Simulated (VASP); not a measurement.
# CdSe in VASP: further runs

The runs below take CdSe through single point, with LDA.

Program: VASP 6.6.1. These are calculated values, not measurements. Logs are shortened: lines on timing, memory, paths and dates and some standing lists are left out, and cuts for length are marked.

**1. The cell of the first run**

The structure is cubic, space group Fm-3m (No. 225). The conventional cell has a = 5.631 Å, b = 5.631 Å, c = 5.631 Å, α = 90.00°, β = 90.00°, γ = 90.00°. Within 3.7 Å of Cd (site symmetry m-3m) lie 6 Se at 2.82 Å. Se (site symmetry m-3m) has 6 Cd at 2.82 Å within 3.7 Å.

**2. Single point, LDA**

Contents of INCAR:

```
PREC = Accurate
ENCUT = 500
EDIFF = 1E-6
ISMEAR = 0
SIGMA = 0.02
LREAL = F
LASPH = T
NELM = 120
ALGO = Normal
ISIF = 2
LWAVE = F
LCHARG = F
NBANDS = 16
GGA_COMPAT = F
```

Contents of KPOINTS:

```
Automatic mesh
0
Gamma
  12 12 12
```

Contents of POSCAR:

```
CdSe
1.0
    0.0000000000      2.8152893338      2.8152893338
    2.8152893338      0.0000000000      2.8152893338
    2.8152893338      2.8152893338      0.0000000000
Cd Se
1 1
Direct
    0.0000000000      0.0000000000      0.0000000000
    0.5000000000      0.5000000000      0.5000000000
```

Potentials or basis: VASP PAW LDA potentials, release 64 (Cd, Se).

On the command line:

```
$ cat potpaw_LDA.64/Cd/POTCAR potpaw_LDA.64/Se/POTCAR > POTCAR
$ mpirun -np 1 vasp_std > vasp.out
```

OUTCAR:

```text
PREC = Accurate
   ENCUT = 500
   EDIFF = 1E-6
   ISMEAR = 0
   LREAL = F
   LASPH = T
   NELM = 120
   ISIF = 2

 ion  position               nearest neighbor table
   1  0.000  0.000  0.000-   2 2.82   2 2.82   2 2.82   2 2.82   2 2.82   2 2.82
   2  0.500  0.500  0.500-   1 2.82   1 2.82   1 2.82   1 2.82   1 2.82   1 2.82

  LATTYP: Found a face centered cubic cell.
 ALAT       =     5.6305786676

  Lattice vectors:

 A1 = (   0.0000000000,   2.8152893338,   2.8152893338)
 A2 = (   2.8152893338,   0.0000000000,   2.8152893338)
 A3 = (   2.8152893338,   2.8152893338,   0.0000000000)

Analysis of symmetry for initial positions (statically):
=====================================================================
 Subroutine PRICEL returns:
 Original cell was already a primitive cell.

 Routine SETGRP: Setting up the symmetry group for a
 face centered cubic supercell.

 Subroutine GETGRP returns: Found 48 space group operations
 (whereof 48 operations were pure point group operations)
 out of a pool of 48 trial point group operations.

The static configuration has the point symmetry O_h .

Analysis of symmetry for dynamics (positions and initial velocities):
=====================================================================
 Subroutine PRICEL returns:
 Original cell was already a primitive cell.

 Routine SETGRP: Setting up the symmetry group for a
 face centered cubic supercell.

 Subroutine GETGRP returns: Found 48 space group operations
 (whereof 48 operations were pure point group operations)
 out of a pool of 48 trial point group operations.

The dynamic configuration has the point symmetry O_h .

 Subroutine INISYM returns: Found 48 space group operations
 (whereof 48 operations are pure point group operations),
 and found     1 'primitive' translations

----------------------------------------------------------------------------------------

                                     Primitive cell

  volume of cell :      44.6271

  direct lattice vectors                    reciprocal lattice vectors
     0.000000000  2.815289334  2.815289334    -0.177601639  0.177601639  0.177601639
     2.815289334  0.000000000  2.815289334     0.177601639 -0.177601639  0.177601639
     2.815289334  2.815289334  0.000000000     0.177601639  0.177601639 -0.177601639

  length of vectors
     3.981420358  3.981420358  3.981420358     0.307615062  0.307615062  0.307615062

[... 79 lines left out ...]
   NELM   =    120;   NELMIN=  2; NELMDL= -5     # of ELM steps
   EDIFF  = 0.1E-05   stopping-criterion for ELM
   LREAL  =      F    real-space projection
   EDIFFG = 0.1E-04   stopping-criterion for IOM
   NSW    =      0    number of steps for IOM
   IBRION =     -1    ionic relax: 0-MD 1-quasi-New 2-CG
   NFREE  =      0    steps in history (QN), initial steepest desc. (CG)
   ISIF   =      2    stress and relaxation
   ISYM   =      2    0-nonsym 1-usesym 2-fastsym
   POTIM  = 0.5000    time-step for ionic-motion
   TEBEG  =    0.0;   TEEND  =   0.0 temperature during run
   PSTRESS=    0.0 pullay stress
   NELECT =      18.0000    total number of electrons
   NUPDOWN=      -1.0000    fix difference up-down
   EMIN   =  10.00;   EMAX   =-10.00  energy-range for DOS
   EFERMI =   0.00;   METHOD = LEGACY
   ISMEAR =     0;   SIGMA  =   0.02  broadening in eV -4-tet -1-fermi 0-gaus
   EFERMI_NEDOS =   21; number of points for ismear=-14 and -15
   IALGO  =     38    algorithm
   IMIX   =      4    mixing-type and parameters
     AMIX     =   0.40;   BMIX     =  1.00
     AMIX_MAG =   1.60;   BMIX_MAG =  1.00
  volume/ion in A,a.u.               =      22.31       150.58
  Fermi-wavevector in a.u.,A,eV,Ry     =   1.209575  2.285764 19.906283  1.463071
  Thomas-Fermi vector in A             =   2.345148
   LORBIT       =      0    0 simple, 1 ext, 2 COOP (PROOUT), +10 PAW based schemes
   GGA     = CA    functional components
   LHFCALC =     F    Hartree Fock is set to
   AEXX    =    0.0000 exact exchange contribution
   IVDW    =     0    specifies the selected vdW correction
   LEPSILON=     F    determine dielectric tensor
   LRPA    =     F    only Hartree local field effects (RPA)
 non-spin polarized calculation
 Gauss-broadening in eV      SIGMA  =   0.02
  energy-cutoff  :      500.00
  volume of cell :       44.63
 maximum number of plane-waves:      1158
 NGX is ok and might be reduce to    30

 number of electron      17.9999994 magnetization

 Free energy of the ion-electron system (eV)
  ---------------------------------------------------
  ext. energy  EPLUGINS =         0.00000000
  ---------------------------------------------------
  free energy    TOTEN  =        -6.59412902 eV

  energy without entropy =       -6.59382336  energy(sigma->0) =       -6.59397619

 E-fermi :   2.7253     XC(G=0): -10.6181

 val. band max:        2.7093953022   @ k =   0.5000   0.0000   0.0000
 cond. band min:       2.7265973703   @ k =  -0.3333   0.0833   0.0000
 fundamental gap:      0.0172020680
 Fermi energy:         2.7252997151

 k-point     1 :       0.0000    0.0000    0.0000
  band No.  band energies     occupation
      1     -10.5857      2.00000
      2      -5.2936      2.00000
      3      -5.2936      2.00000
      4      -5.2717      2.00000
      5      -5.2717      2.00000
      6      -5.2717      2.00000
[... 433 lines left out ...]
      3      -5.4482      2.00000
      4      -5.3558      2.00000
      5      -5.1053      2.00000
      6      -5.0735      2.00000
[... 8 lines left out ...]
     15      14.8136      0.00000
     16      15.2355      0.00000

 [... further k-points ...]

------------------------ aborting loop because EDIFF is reached ----------------------------------------

  FORCE on cell =-STRESS in cart. coord.  units (eV):
  Direction    XX          YY          ZZ          XY          YZ          ZX
  --------------------------------------------------------------------------------------
  -------------------------------------------------------------------------------------
  Total       -0.5647304     -0.5647304     -0.5647304      0.0000000     -0.0000000      0.0000000
  in kB      -20.2746170    -20.2746170    -20.2746170      0.0000000     -0.0000000      0.0000000
  external PRESSURE =     -20.2746170 kB  Pullay stress =       0.0000000 kB

 VOLUME and BASIS-vectors are now :
 -----------------------------------------------------------------------------
  energy-cutoff  :      500.00
  volume of cell :       44.63
      direct lattice vectors                 reciprocal lattice vectors
     0.000000000  2.815289334  2.815289334    -0.177601639  0.177601639  0.177601639
     2.815289334  0.000000000  2.815289334     0.177601639 -0.177601639  0.177601639
     2.815289334  2.815289334  0.000000000     0.177601639  0.177601639 -0.177601639

 POSITION                                       TOTAL-FORCE (eV/Angst)
 -----------------------------------------------------------------------------------
      0.00000      0.00000      0.00000        -0.000000     -0.000000     -0.000000
      2.81529      2.81529      2.81529         0.000000      0.000000      0.000000
 -----------------------------------------------------------------------------------
    total drift:                               -0.000000      0.000000      0.000000

  FREE ENERGIE OF THE ION-ELECTRON SYSTEM (eV)
  ---------------------------------------------------
  free  energy   TOTEN  =        -6.5941290151 eV

  energy  without entropy=       -6.5938233555  energy(sigma->0) =       -6.59397619
```

OSZICAR:

```text
N       E                     dE             d eps       ncg     rms          rms(c)
DAV:   1     0.105409943920E+03    0.10541E+03   -0.88836E+03  2360   0.101E+03
DAV:   2    -0.342346893635E+01   -0.10883E+03   -0.10254E+03  2760   0.252E+02
DAV:   3    -0.699044824805E+01   -0.35670E+01   -0.35596E+01  2848   0.476E+01
DAV:   4    -0.700171404803E+01   -0.11266E-01   -0.11265E-01  2776   0.260E+00
DAV:   5    -0.700176179538E+01   -0.47747E-04   -0.47747E-04  2904   0.154E-01    0.610E+00
DAV:   6    -0.662306954079E+01    0.37869E+00   -0.56543E-01  3104   0.964E+00    0.507E+00
DAV:   7    -0.659796579809E+01    0.25104E-01   -0.10503E-01  2792   0.237E+00    0.226E+00
DAV:   8    -0.659460886025E+01    0.33569E-02   -0.13395E-02  2592   0.143E+00    0.303E-01
DAV:   9    -0.659414367524E+01    0.46519E-03   -0.16662E-03  2832   0.552E-01    0.452E-02
DAV:  10    -0.659412593307E+01    0.17742E-04   -0.15056E-04  2656   0.155E-01    0.296E-02
DAV:  11    -0.659413244749E+01   -0.65144E-05   -0.25815E-05  2800   0.395E-02    0.164E-02
DAV:  12    -0.659412896668E+01    0.34808E-05   -0.77052E-06  2736   0.280E-02    0.344E-03
DAV:  13    -0.659412901509E+01   -0.48408E-07   -0.64055E-07  1392   0.532E-03
   1 F= -.65941290E+01 E0= -.65939762E+01  d E =-.305660E-03
```

Wall time 84 s (1 thread of Intel Xeon 8259CL, shared host); peak memory 0.18 GiB.

What came out:

```yaml
Free_energy: -6.5941 eV
Pressure: -2.0 GPa
Band_gap_on_the_k_mesh: zero (bands 9 and 10 overlap by 0.64 eV)
```

Caveat: semilocal functionals underestimate gaps, and a narrow one can read as zero.

[end of part 1 of 4]
